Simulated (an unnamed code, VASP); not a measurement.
One calculation of MgPd, two programs

INCAR

```
PREC = Accurate ; ENCUT = 520
EDIFF = 1E-7 ; ISMEAR = -1
SIGMA = 0.1 ; LREAL = False
LASPH = True ; NELM = 60
ALGO = Normal ; ISIF = 2
LWAVE = False ; LCHARG = True
LELF = True ; LVHAR = True
NBANDS = 13
```

The input KPOINTS:

```
Automatic mesh
0
Gamma
  6 6 6
```

The input POSCAR:

```
MgPd
1.0
    3.1600000000      0.0000000000      0.0000000000
    0.0000000000      3.1600000000      0.0000000000
    0.0000000000      0.0000000000      3.1600000000
Mg Pd
1 1
Direct
    0.0301200000      0.0760700000      0.0069200000
    0.4901100000      0.5303400000      0.4926200000
```

Input for the unnamed code:

```yaml
crystal:
  lattice:
    - [3.16, 0.0, 0.0]
    - [0.0, 3.16, 0.0]
    - [0.0, 0.0, 3.16]
  atoms:
    - { symbol: Mg, position: [0.03012, 0.07607, 0.00692] }
    - { symbol: Pd, position: [0.49011, 0.53034, 0.49262] }
basis:
  ecutwfc: 540.0
  xc_grid: 2
kpoints:
  mp_grid:
    grid: [6, 6, 6]
hamiltonian:
  xc: lda
scf:
  convergence:
    dr2_threshold: 1.0e-09
  occupations:
    method: fermi_dirac
output:
  forces: true
  stress: true
```

Alike in both runs: task single point; functional LDA; k mesh 6 × 6 × 6; no spin polarisation.

```csv
,VASP,unnamed code
version,VASP 6.6.1,unnamed code
potentials or method,"VASP PAW LDA potentials, release 64 (Mg, Pd), cutoff 520 eV","plane waves, PAW"
occupations,"fermi-dirac, width 0.1 eV",fermi-dirac
valence electrons in the cell,12,28
```

|  | VASP | unnamed code | unnamed code less VASP |
| --- | --- | --- | --- |
| pressure (GPa) | -4.0 | -3.8 | +0.27 |
| traceless stress, the component that is largest in VASP (GPa) | 1.20 | 1.19 | -0.008 |
| rms of the force components (eV/Å) | 0.469 | 0.465 | -0.0038 |

LDA's correlation is that of Perdew and Zunger in VASP and of Perdew and Wang (1992) in the unnamed code. Atom by atom the forces differ by 0.004 eV/Å (rms over components). VASP's potentials hold 12 valence electrons a cell and the unnamed code's 28, so a difference there can come from the potentials and not from the codes. The unnamed code's warnings: stress scf threshold loose.
